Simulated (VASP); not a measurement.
Input of a VASP 6.6.1 run:

INCAR

```
PREC = Accurate
ENCUT = 520
EDIFF = 1E-6
ISMEAR = 0
SIGMA = 0.02
LREAL = F
LASPH = T
NELM = 100
ALGO = Normal
ISIF = 2
LWAVE = F
LCHARG = F
NBANDS = 44
```

Contents of KPOINTS:

```
regular mesh
0
Gamma
  6 6 6
```

The input POSCAR:

```
SiO2
1.0
   -2.5627621696      4.6431146905      4.3479589073
    2.5627621696     -4.6431146905      4.3479589073
    2.6910451311      4.7139203334     -4.3479589073
Si O
4 8
Direct
    0.9329213490      0.8700532925      0.1104042781
    0.7403509856      0.1774829291      0.6104042781
    0.0670786510      0.1299467075      0.8895957219
    0.2596490144      0.8225170709      0.3895957219
    0.1359465134      0.8859465134      0.2500000000
    0.8640534866      0.1140534866      0.7500000000
    0.7767594244      0.5290613861      0.8466324387
    0.1824289474     -0.0698730143      0.6533675613
    0.2232405756      0.4709386139      0.1533675613
    0.8175710526      0.0698730143      0.3466324387
    0.0000000000      0.0000000000      0.0000000000
    0.5000000000      0.0000000000      0.5000000000
```

Potentials or basis: VASP PAW LDA potentials, release 64 (Si, O).

Command:

```console
$ cat potpaw_LDA.64/Si/POTCAR potpaw_LDA.64/O/POTCAR > POTCAR
$ mpirun -np 1 vasp_std > vasp.out
```

(1) Estimate the largest force.

(2) What does it give for the band gap on the k mesh?

Results:

(1) 1.612 eV/Å.

(2) 5.54 eV.

Caveat: the cell differs from its parent crystal (biaxial strain in the a-b plane: -2.0 %); forces of over 1 eV/Å act on the atoms, so gaps and moduli don't describe the material at rest.

Time and hardware: the LDA single point behind this (12 atoms in its input) took 9.3 min of wall time on one MPI rank of Intel Xeon 6975P-C (Granite Rapids). The host was shared with other jobs.
